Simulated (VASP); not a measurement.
A run of VASP 6.6.1 is set up as follows.

The input POSCAR:

```
AlZn3
1.0
    5.0402626089      0.0000000000      0.0000000000
    0.0000000000      5.0402626089      0.0000000000
    0.0000000000      0.0000000000      5.0402626089
Al Zn
2 6
Direct
    0.0000000000      0.0000000000      0.0000000000
    0.5000000000      0.5000000000      0.5000000000
    0.2500000000      0.0000000000      0.5000000000
    0.5000000000      0.7500000000      0.0000000000
    0.7500000000      0.0000000000      0.5000000000
    0.5000000000      0.2500000000      0.0000000000
    0.0000000000      0.5000000000      0.7500000000
    0.0000000000      0.5000000000      0.2500000000
```

INCAR.step1

```
  ALGO = Normal
  EDIFF = 1E-4
  ENCUT = 520
  GGA = PE
  ISMEAR = 0
  LASPH = True
  LCHARG = False
  LREAL = False
  LWAVE = True
  NBANDS = 49
  NELM = 80
  PREC = Accurate
  SIGMA = 0.1
```

INCAR.step2

```
  ALGO = Normal
  EDIFF = 1E-6
  ENCUT = 520
  ISIF = 2
  ISMEAR = 0
  ISTART = 1
  LASPH = True
  LCHARG = True
  LELF = True
  LMIXTAU = True
  LREAL = False
  LVHAR = True
  LWAVE = False
  METAGGA = R2SCAN
  NBANDS = 49
  NELM = 80
  PREC = Accurate
  SIGMA = 0.1
```

Contents of KPOINTS:

```
k-points
0
Gamma
  8 8 8
```

Potentials or basis: VASP PAW PBE potentials, release 64 (Al, Zn).

Command:

```bash
$ cat potpaw_PBE.64/Al/POTCAR potpaw_PBE.64/Zn/POTCAR > POTCAR
$ cp INCAR.step1 INCAR
$ mpirun -np 1 vasp_std > vasp.out
$ cp INCAR.step2 INCAR
$ mpirun -np 1 vasp_std > vasp.out
```

Question: Estimate the band gap on the k mesh.

Answer: Zero (bands 39 and 40 overlap by 7.94 eV).

Question: What does it give for the pressure?

Answer: -3.5 GPa.

Caveat: the cell stands under tension; the PAW data sets were made with another functional, which shifts forces and pressure a little.

Timing: the r2SCAN single point behind this (8 atoms in its input) took 6.2 min of wall time on one MPI rank of AMD EPYC 9R45 (Zen 5). The host was shared with other jobs, which can slow a run.
